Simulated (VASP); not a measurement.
A run of VASP 6.6.1 is set up as follows.

Contents of INCAR:

```
ALGO = Normal
EDIFF = 1E-8
ENCUT = 500
GGA = CA
GGA_COMPAT = False
IBRION = 8
ISIF = 2
ISMEAR = -1
KPAR = 4
LASPH = True
LCHARG = False
LREAL = False
LWAVE = False
NELM = 120
NSW = 1
PREC = Accurate
SIGMA = 0.15
```

Contents of KPOINTS:

```
k-points
0
Gamma
  12 12 4
```

The input POSCAR:

```
Hf2S
1.0
    3.1410277385      0.0000000000      0.0000000000
   -1.5705138693      2.7202098155      0.0000000000
    0.0000000000      0.0000000000     11.3074032687
Hf S
4 2
Direct
    0.6666666667      0.3333333333      0.8999808163
    0.3333333333      0.6666666667      0.3999808163
    0.6666666667      0.3333333333      0.6000191837
    0.3333333333      0.6666666667      0.1000191837
    0.0000000000      0.0000000000      0.7500000000
    0.0000000000      0.0000000000      0.2500000000
```

Potentials or basis: VASP PAW LDA potentials, release 64 (Hf_pv, S).

Command:

```sh
$ cat potpaw_LDA.64/Hf_pv/POTCAR potpaw_LDA.64/S/POTCAR > POTCAR
$ mpirun -np 4 vasp_std > vasp.out
```

Problem. What does it give for the highest phonon frequency at Γ, LO-TO splitting left out?

Solution. 411 cm⁻¹.

Phonon frequencies in cm⁻¹ (negative: imaginary):
```
              q point                                                    frequencies
(0.000, 0.000, 0.000)  0 0 0 74 74 99 99 129 129 143 157 188 319 319 323 323 408 411
```

Caveat: the cell stands under pressure or tension, which shifts response properties.

Cost: the LDA phonon run behind this took 17 min of wall time on 4 MPI ranks of Intel Xeon Platinum 8488C (Sapphire Rapids). The host was shared with other jobs.
